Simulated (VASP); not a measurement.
Wanted: the native input for a VASP 6.6.1 run.

- Task: single point
- Functional: PBE
- Potentials or basis: VASP PAW PBE potentials, release 64 (Al, Fe, Co)
- Cutoff: 520 eV
- k mesh: 12 × 12 × 8
- Occupations: gaussian, width 0.1 eV
- Spin: no spin polarisation
- Dipole correction: no
- Further INCAR settings: ALGO = Fast; EDIFF = 1e-06; NBANDS = 26

The structure of Al3FeCo2 lies in POSCAR:

```
Al3FeCo2
1.0
    4.1183477020      0.0000000000      0.0000000000
   -2.0591738510      3.5665937316      0.0000000000
    0.0000000000      0.0000000000      5.0408792945
Al Fe Co
3 1 2
Direct
    0.0000000000      0.0000000000      0.0000000000
    0.6666666667      0.3333333333      0.3343567140
    0.3333333333      0.6666666667      0.6656432860
    0.0000000000      0.0000000000      0.5000000000
    0.3333333333      0.6666666667      0.1655704377
    0.6666666667      0.3333333333      0.8344295623
```

These files were run (other wordings do the same):

INCAR

```
  ALGO = Fast
  EDIFF = 1E-6
  ENCUT = 520
  GGA = PE
  ISIF = 2
  ISMEAR = 0
  LASPH = True
  LCHARG = False
  LREAL = False
  LWAVE = False
  NBANDS = 26
  NELM = 80
  PREC = Accurate
  SIGMA = 0.1
```

KPOINTS

```
k-points
0
Gamma
  12 12 8
```

Potentials or basis: VASP PAW PBE potentials, release 64 (Al, Fe, Co).

Launch:

```sh
$ cat potpaw_PBE.64/Al/POTCAR potpaw_PBE.64/Fe/POTCAR potpaw_PBE.64/Co/POTCAR > POTCAR
$ mpirun -np 1 vasp_std > vasp.out
```

It gave:

```yaml
Pressure: -9.4 GPa
Largest_force: 0.004 eV/Å
Band_gap_on_the_k_mesh: zero (an odd number of electrons rules out a gap without spin polarisation)
```

Caveat: the cell stands under tension; the run has no spin polarisation.

Run time: 6.7 min on 1 thread of Intel Xeon 8259CL (shared host), peak memory 0.39 GiB.
